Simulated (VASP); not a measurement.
# WSe2 (P6_3/mmc) in VASP: a series of runs

The runs below take WSe2 through single point, with r2SCAN.

Program: VASP 6.6.1. These are calculated values, not measurements. Logs are shortened: lines on timing, memory, paths and dates and some standing lists are left out, and cuts for length are marked.

### Step 1. The cell of the first run

It takes space group P6_3/mmc (No. 194, hexagonal). The conventional cell has a = 3.315 Å, b = 3.315 Å, c = 13.729 Å, α = 90.00°, β = 90.00°, γ = 120.00°. W (site symmetry -6m2) has 6 Se at 2.53 Å and 6 W at 3.32 Å within 3.4 Å. Se (site symmetry 3m) has 3 W at 2.53 Å and 7 Se at 3.32 Å within 3.4 Å.

### Step 2. Single point, r2SCAN

The input, POSCAR:

```
WSe2
1.0
    3.3151156361      0.0000000000      0.0000000000
   -1.6575578180      2.8709743573      0.0000000000
    0.0000000000      0.0000000000     13.7289161760
W Se
2 4
Direct
    0.6666666667      0.3333333333      0.7500000000
    0.3333333333      0.6666666667      0.2500000000
    0.3333333333      0.6666666667      0.8710528356
    0.6666666667      0.3333333333      0.3710528356
    0.3333333333      0.6666666667      0.6289471644
    0.6666666667      0.3333333333      0.1289471644
```

The input, INCAR.step1:

```
SYSTEM = WSe2
ALGO = Normal
EDIFF = 1E-4
ENCUT = 520
GGA = PE
ISMEAR = 0
LASPH = .TRUE.
LCHARG = .FALSE.
LREAL = .FALSE.
LWAVE = .TRUE.
NBANDS = 35
NELM = 80
PREC = Accurate
SIGMA = 0.02
```

The input, INCAR.step2:

```
SYSTEM = WSe2
ALGO = Normal
EDIFF = 1E-6
ENCUT = 520
ISIF = 2
ISMEAR = 0
ISTART = 1
LASPH = .TRUE.
LCHARG = .FALSE.
LMIXTAU = .TRUE.
LREAL = .FALSE.
LWAVE = .FALSE.
METAGGA = R2SCAN
NBANDS = 35
NELM = 80
PREC = Accurate
SIGMA = 0.02
```

The input, KPOINTS:

```
k-points
0
G
  12 12 2
  0 0 0
```

Potentials or basis: VASP PAW PBE potentials, release 64 (W_sv, Se).

Started as:

```console
$ cat potpaw_PBE.64/W_sv/POTCAR potpaw_PBE.64/Se/POTCAR > POTCAR
$ cp INCAR.step1 INCAR
$ mpirun -np 1 vasp_std > vasp.out
$ cp INCAR.step2 INCAR
$ mpirun -np 1 vasp_std > vasp.out
```

OUTCAR:

```text
SYSTEM = WSe2
   EDIFF = 1E-6
   ENCUT = 520
   ISIF = 2
   ISMEAR = 0
   ISTART = 1
   LASPH = .TRUE.
   LREAL = .FALSE.
   METAGGA = R2SCAN
   NELM = 80
   PREC = Accurate

 ion  position               nearest neighbor table
   1  0.667  0.333  0.750-   3 2.53   5 2.53   3 2.53   5 2.53   3 2.53   5 2.53
   2  0.333  0.667  0.250-   4 2.53   6 2.53   4 2.53   6 2.53   4 2.53   6 2.53
   3  0.333  0.667  0.871-   1 2.53   1 2.53   1 2.53
   4  0.667  0.333  0.371-   2 2.53   2 2.53   2 2.53
   5  0.333  0.667  0.629-   1 2.53   1 2.53   1 2.53
   6  0.667  0.333  0.129-   2 2.53   2 2.53   2 2.53

  LATTYP: Found a hexagonal cell.
 ALAT       =     3.3151156361
 C/A-ratio  =     4.1413083835

  Lattice vectors:

 A1 = (   3.3151156361,   0.0000000000,   0.0000000000)
 A2 = (  -1.6575578180,   2.8709743573,   0.0000000000)
 A3 = (   0.0000000000,   0.0000000000,  13.7289161760)

Analysis of symmetry for initial positions (statically):
=====================================================================
 Subroutine PRICEL returns:
 Original cell was already a primitive cell.

 Routine SETGRP: Setting up the symmetry group for a
 hexagonal supercell.

 Subroutine GETGRP returns: Found 24 space group operations
 (whereof 12 operations were pure point group operations)
 out of a pool of 24 trial point group operations.

The static configuration has the point symmetry D_3d.
 The point group associated with its full space group is D_6h.

Analysis of symmetry for dynamics (positions and initial velocities):
=====================================================================
 Subroutine PRICEL returns:
 Original cell was already a primitive cell.

 Routine SETGRP: Setting up the symmetry group for a
 hexagonal supercell.

 Subroutine GETGRP returns: Found 24 space group operations
 (whereof 12 operations were pure point group operations)
 out of a pool of 24 trial point group operations.

The dynamic configuration has the point symmetry D_3d.
 The point group associated with its full space group is D_6h.

 Subroutine INISYM returns: Found 24 space group operations
 (whereof 12 operations are pure point group operations),
 and found     1 'primitive' translations

----------------------------------------------------------------------------------------

                                     Primitive cell

  volume of cell :     130.6665

  direct lattice vectors                    reciprocal lattice vectors
[... 94 lines left out ...]
   NELM   =     80;   NELMIN=  2; NELMDL=  0     # of ELM steps
   EDIFF  = 0.1E-05   stopping-criterion for ELM
   LREAL  =      F    real-space projection
   EDIFFG = 0.1E-04   stopping-criterion for IOM
   NSW    =      0    number of steps for IOM
   IBRION =     -1    ionic relax: 0-MD 1-quasi-New 2-CG
   NFREE  =      0    steps in history (QN), initial steepest desc. (CG)
   ISIF   =      2    stress and relaxation
   ISYM   =      2    0-nonsym 1-usesym 2-fastsym
   POTIM  = 0.5000    time-step for ionic-motion
   TEBEG  =    0.0;   TEEND  =   0.0 temperature during run
   PSTRESS=    0.0 pullay stress
   NELECT =      52.0000    total number of electrons
   NUPDOWN=      -1.0000    fix difference up-down
   EMIN   =  10.00;   EMAX   =-10.00  energy-range for DOS
   EFERMI =   0.00;   METHOD = LEGACY
   ISMEAR =     0;   SIGMA  =   0.02  broadening in eV -4-tet -1-fermi 0-gaus
   EFERMI_NEDOS =   21; number of points for ismear=-14 and -15
   IALGO  =     38    algorithm
   IMIX   =      4    mixing-type and parameters
     AMIX     =   0.40;   BMIX     =  1.00
     AMIX_MAG =   1.60;   BMIX_MAG =  1.00
  volume/ion in A,a.u.               =      21.78       146.96
  Fermi-wavevector in a.u.,A,eV,Ry     =   1.204170  2.275552 19.728799  1.450026
  Thomas-Fermi vector in A             =   2.339903
   LORBIT       =      0    0 simple, 1 ext, 2 COOP (PROOUT), +10 PAW based schemes
   METAGGA = R2SCAN    functional components
   LHFCALC =     F    Hartree Fock is set to
   AEXX    =    0.0000 exact exchange contribution
   IVDW    =     0    specifies the selected vdW correction
   LEPSILON=     F    determine dielectric tensor
   LRPA    =     F    only Hartree local field effects (RPA)
 non-spin polarized calculation
 Gauss-broadening in eV      SIGMA  =   0.02
  energy-cutoff  :      520.00
  volume of cell :      130.67
 maximum number of plane-waves:      3552
 NGX is ok and might be reduce to    28

 number of electron      51.9999999 magnetization

 Free energy of the ion-electron system (eV)
  ---------------------------------------------------
  ext. energy  EPLUGINS =         0.00000000
  ---------------------------------------------------
  free energy    TOTEN  =      -163.59340849 eV

  energy without entropy =     -163.59340849  energy(sigma->0) =     -163.59340849

 E-fermi :   5.2806     XC(G=0): -10.8963

 val. band max:        5.1941509632   @ k =   0.0000   0.0000   0.0000
 cond. band min:       6.5396120590   @ k =   0.1667   0.1667   0.0000
 fundamental gap:      1.3454610957
 Fermi energy:         5.2806101717

 k-point     1 :       0.0000    0.0000    0.0000
  band No.  band energies     occupation
      1     -71.0292      2.00000
      2     -71.0292      2.00000
      3     -34.6072      2.00000
      4     -34.6071      2.00000
      5     -34.5046      2.00000
      6     -34.5046      2.00000
[... 901 lines left out ...]
     34       9.3953      0.00000
     35      11.4017      0.00000

 [... further k-points ...]
[... 5 lines left out ...]
  --------------------------------------------------------------------------------------
  -------------------------------------------------------------------------------------
  Total        0.2281875      0.2281875      0.2376201      0.0000000      0.0000000     -0.0000000
  in kB        2.7979389      2.7979389      2.9135967      0.0000000      0.0000000     -0.0000000
  external PRESSURE =       2.8364915 kB  Pullay stress =       0.0000000 kB

 VOLUME and BASIS-vectors are now :
 -----------------------------------------------------------------------------
  energy-cutoff  :      520.00
  volume of cell :      130.67
      direct lattice vectors                 reciprocal lattice vectors
     3.315115636  0.000000000  0.000000000     0.301648603  0.174156902  0.000000000
    -1.657557818  2.870974357  0.000000000     0.000000000  0.348313804  0.000000000
     0.000000000  0.000000000 13.728916176     0.000000000  0.000000000  0.072838962

 POSITION                                       TOTAL-FORCE (eV/Angst)
 -----------------------------------------------------------------------------------
      1.65756      0.95699     10.29669        -0.000000      0.000000     -0.000000
     -0.00000      1.91398      3.43223         0.000000     -0.000000     -0.000000
     -0.00000      1.91398     11.95861        -0.000000     -0.000000      0.039038
      1.65756      0.95699      5.09415         0.000000     -0.000000      0.039038
     -0.00000      1.91398      8.63476        -0.000000      0.000000     -0.039038
      1.65756      0.95699      1.77030         0.000000      0.000000     -0.039038
 -----------------------------------------------------------------------------------
    total drift:                               -0.000000      0.000000     -0.000000

  FREE ENERGIE OF THE ION-ELECTRON SYSTEM (eV)
  ---------------------------------------------------
  free  energy   TOTEN  =      -163.5934084900 eV

  energy  without entropy=     -163.5934084900  energy(sigma->0) =     -163.59340849
```

OUTCAR.step1:

```text
SYSTEM = WSe2
   EDIFF = 1E-4
   ENCUT = 520
   GGA = PE
   ISMEAR = 0
   LASPH = .TRUE.
   LREAL = .FALSE.
   NELM = 80
[... 1150 lines left out ...]
      1.65756      0.95699      5.09415        -0.000000      0.000000      0.333250
     -0.00000      1.91398      8.63476         0.000000     -0.000000     -0.333250
      1.65756      0.95699      1.77030        -0.000000      0.000000     -0.333250
 -----------------------------------------------------------------------------------
    total drift:                               -0.000000      0.000000     -0.000000

  FREE ENERGIE OF THE ION-ELECTRON SYSTEM (eV)
  ---------------------------------------------------
  free  energy   TOTEN  =       -43.2191300900 eV

  energy  without entropy=      -43.2191300900  energy(sigma->0) =      -43.21913009
```

OSZICAR.step1:

```text
N       E                     dE             d eps       ncg     rms          rms(c)
DAV:   1     0.506654699015E+03    0.50665E+03   -0.27697E+04  2964   0.143E+03
DAV:   2    -0.130724363392E+02   -0.51973E+03   -0.50230E+03  3138   0.385E+02
DAV:   3    -0.444566646622E+02   -0.31384E+02   -0.30890E+02  3266   0.896E+01
DAV:   4    -0.451744515011E+02   -0.71779E+00   -0.71387E+00  3236   0.139E+01
DAV:   5    -0.451850664700E+02   -0.10615E-01   -0.10598E-01  3193   0.182E+00    0.293E+01
DAV:   6    -0.436133926748E+02    0.15717E+01   -0.61832E+00  2943   0.163E+01    0.103E+01
DAV:   7    -0.433814269576E+02    0.23197E+00   -0.26580E+00  2865   0.798E+00    0.560E+00
DAV:   8    -0.432176936251E+02    0.16373E+00   -0.34748E-01  2974   0.410E+00    0.123E+00
DAV:   9    -0.432202909495E+02   -0.25973E-02   -0.55388E-02  3177   0.114E+00    0.853E-01
DAV:  10    -0.432191568665E+02    0.11341E-02   -0.12139E-02  2932   0.740E-01    0.138E-01
DAV:  11    -0.432191546562E+02    0.22103E-05   -0.15414E-03  2937   0.250E-01    0.158E-01
DAV:  12    -0.432191300900E+02    0.24566E-04   -0.57335E-05  1586   0.490E-02
   1 F= -.43219130E+02 E0= -.43219130E+02  d E =-.811288E-23
```

It took 21 min on 1 thread of Intel Xeon 8259CL, shared host; peak memory 0.39 GiB.

What came out:

```
Free energy            : -163.5934 eV
Pressure               : 0.3 GPa
Largest force          : 0.039 eV/Å
Band gap on the k mesh : 1.35 eV (least direct gap 1.58 eV)
```

Forces in eV/Å, atoms in the order of the input:
```
W    0.000  0.000  0.000
W    0.000  0.000  0.000
Se   0.000  0.000  0.039
Se   0.000  0.000  0.039
Se   0.000  0.000 -0.039
Se   0.000  0.000 -0.039
```

Levels at points of the mesh, in eV from the valence-band top:
| k point | band 23 | band 24 | band 25 | band 26 | band 27 | band 28 | band 29 | band 30 |
| --- | --- | --- | --- | --- | --- | --- | --- | --- |
| (0.00, 0.00, 0.00) | -1.59 | -1.50 | -0.84 | 0.00 | 2.85 | 2.85 | 2.87 | 2.87 |
| (0.50, 0.00, 0.00) | -1.38 | -1.30 | -1.27 | -1.22 | 2.27 | 2.29 | 2.57 | 2.76 |
| (0.00, 0.00, 0.50) | -1.60 | -1.60 | -0.24 | -0.24 | 2.86 | 2.86 | 2.86 | 2.86 |
| (0.50, 0.00, 0.50) | -1.33 | -1.33 | -1.25 | -1.25 | 2.28 | 2.28 | 2.68 | 2.68 |

Caveat: the PAW data sets were made with another functional, which shifts forces and pressure a little; spin-orbit coupling is left out, which moves the levels of the heavy elements. A k mesh can miss the band edges.

### Step 3. Single point, r2SCAN (biaxial strain in the a-b plane: +1.0 %)

POSCAR: that of step 2 with these lines changed.

```diff
@@ -2,5 +2,5 @@
 1.0
-    3.3151156361      0.0000000000      0.0000000000
-   -1.6575578180      2.8709743573      0.0000000000
-    0.0000000000      0.0000000000     13.7289161760
+    3.3482667925      0.0000000000      0.0000000000
+   -1.6741333962      2.8996841009      0.0000000000
+    0.0000000000      0.0000000000     13.6465426789
 W Se
```

The input, INCAR.step1:

```
  ALGO = Normal
  EDIFF = 1E-4
  ENCUT = 520
  GGA = PE
  ISMEAR = 0
  LASPH = True
  LCHARG = False
  LREAL = False
  LWAVE = True
  NBANDS = 35
  NELM = 80
  PREC = Accurate
  SIGMA = 0.02
```

The input, INCAR.step2:

```
  ALGO = Normal
  EDIFF = 1E-6
  ENCUT = 520
  ISIF = 2
  ISMEAR = 0
  ISTART = 1
  LASPH = True
  LCHARG = False
  LMIXTAU = True
  LREAL = False
  LWAVE = False
  METAGGA = R2SCAN
  NBANDS = 35
  NELM = 80
  PREC = Accurate
  SIGMA = 0.02
```

The input, KPOINTS:

```
k-points
0
Gamma
  12 12 2
```

Potentials or basis: VASP PAW PBE potentials, release 64 (W_sv, Se).

Started as:

```console
$ cat potpaw_PBE.64/W_sv/POTCAR potpaw_PBE.64/Se/POTCAR > POTCAR
$ cp INCAR.step1 INCAR
$ mpirun -np 1 vasp_std > vasp.out
$ cp INCAR.step2 INCAR
$ mpirun -np 1 vasp_std > vasp.out
```

Wall time 24 min (1 thread of Intel Xeon 8259CL, shared host); peak memory 0.4 GiB.

It converged, with:

```
Free energy            : -163.5786 eV
Pressure               : -1.3 GPa
Largest force          : 0.007 eV/Å
Band gap on the k mesh : 1.21 eV (least direct gap 1.47 eV)
```

Forces in eV/Å, atoms in the order of the input:
```
W    0.000  0.000  0.000
W    0.000  0.000  0.000
Se   0.000  0.000  0.007
Se   0.000  0.000  0.007
Se   0.000  0.000 -0.007
Se   0.000  0.000 -0.007
```

Stress tensor (GPa, compression positive):
```
-2.01  0.00  0.00
 0.00 -2.01  0.00
 0.00  0.00  0.06
```

Levels at points of the mesh, in eV from the valence-band top:
```tsv
k point	band 24	band 25	band 26	band 27	band 28	band 29
(0.00, 0.00, 0.00)	-1.44	-0.81	0.00	2.67	2.67	2.70
(0.50, 0.00, 0.00)	-1.45	-1.35	-1.26	2.06	2.08	2.40
(0.00, 0.00, 0.50)	-1.77	-0.23	-0.23	2.68	2.68	2.68
(0.50, 0.00, 0.50)	-1.50	-1.30	-1.30	2.07	2.07	2.48
```

Caveat: the cell differs from its parent crystal (biaxial strain in the a-b plane: +1.0 %); the PAW data sets were made with another functional, which shifts forces and pressure a little; spin-orbit coupling is left out, which moves the levels of the heavy elements. A k mesh can miss the band edges.
